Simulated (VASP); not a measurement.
**LiZr8O16 (a cell with a defect): single point with r2SCAN**

The system is LiZr8O16 (a cell with a defect).

```
Zr O Li
1.0
    -0.89183    5.24172    5.30464
     4.29745    0.00000    5.29290
     5.18927    5.24172   -0.01174
Zr O Li
8 16 1
Cartesian
  8.1527 5.0128 4.1868
  3.0419 5.0482 4.1865
  3.4777 2.8441 1.5314
  7.8022 8.1187 6.8174
  0.8406 2.3644 3.7475
  5.0749 7.6708 9.0294
  5.6198 5.5343 6.2989
  0.3195 5.4728 6.4083
  4.8598 6.0280 4.3596
  3.9363 5.9878 9.6310
  0.0855 1.8394 1.7217
  4.3791 7.0748 7.0314
  7.1608 6.6263 5.3669
  1.8958 6.6238 5.4033
  1.8070 4.0295 2.5301
  6.1926 9.2280 7.8175
  2.3755 1.2698 2.7585
  6.6783 6.5278 8.0448
  6.6191 3.9057 5.1608
  1.4760 3.8956 5.1665
  4.1513 3.4192 3.5545
  8.5191 8.6912 8.8303
  4.5898 4.4788 0.8923
  3.7549 4.5369 6.2824
  4.3641 4.8274 8.2809
```

```json
{
 "Program": "VASP 6.6.1",
 "Task": "single point",
 "Functional": "r2SCAN",
 "Potentials or basis": "VASP PAW PBE potentials, release 64 (Zr_sv, O, Li_sv)",
 "Cutoff": "720 eV",
 "k mesh": "1 × 1 × 1, shifted",
 "Occupations": "fermi-dirac, width 0.01 eV",
 "Spin": "no spin polarisation",
 "Dipole correction": "no",
 "Charge": "1",
 "Further INCAR settings": "ALGO = Normal; EDIFF = 1e-06; NBANDS = 116; NELECT = 194.0"
}
```

- Largest force: 0.166 eV/Å

Forces on the atoms (eV/Å):
```
Zr  -0.051  0.076  0.139
Zr   0.012  0.085  0.101
Zr   0.071  0.056 -0.047
Zr   0.028  0.011 -0.075
Zr  -0.108 -0.039  0.024
Zr  -0.044 -0.021  0.109
Zr  -0.034 -0.102 -0.033
Zr   0.027 -0.081 -0.135
O    0.017  0.102  0.013
O   -0.002  0.095 -0.004
O    0.062  0.073  0.117
O    0.012  0.040  0.092
O   -0.017  0.011  0.038
O   -0.033 -0.003  0.035
O    0.067  0.005  0.019
O    0.017 -0.021  0.097
O   -0.037  0.008 -0.051
O   -0.034  0.023 -0.104
O    0.032  0.010 -0.039
O    0.009 -0.011 -0.032
O   -0.038 -0.090 -0.092
O   -0.008 -0.024 -0.113
O    0.021 -0.101 -0.006
O    0.048 -0.114 -0.003
Li  -0.017  0.012 -0.048
```

Levels at points of the mesh, in eV from the Fermi level:
| k point | band 95 | band 96 | band 97 | band 98 | band 99 | band 100 |
| --- | --- | --- | --- | --- | --- | --- |
| (0.25, 0.25, 0.25) | -0.74 | -0.72 | -0.36 | 4.12 | 4.34 | 4.38 |

Run time: 12 min on 1 thread of Intel Xeon 8481C, with other jobs on the host, peak memory 0.7 GiB.

Caveat: the k points lie up to 0.55 Å⁻¹ apart; the cell carries a net charge on a neutralising background, which shifts energy and pressure; the cell is charged against a uniform background, so pressure and absolute levels hang on convention; the PAW data sets were made with another functional, which shifts forces and pressure a little.
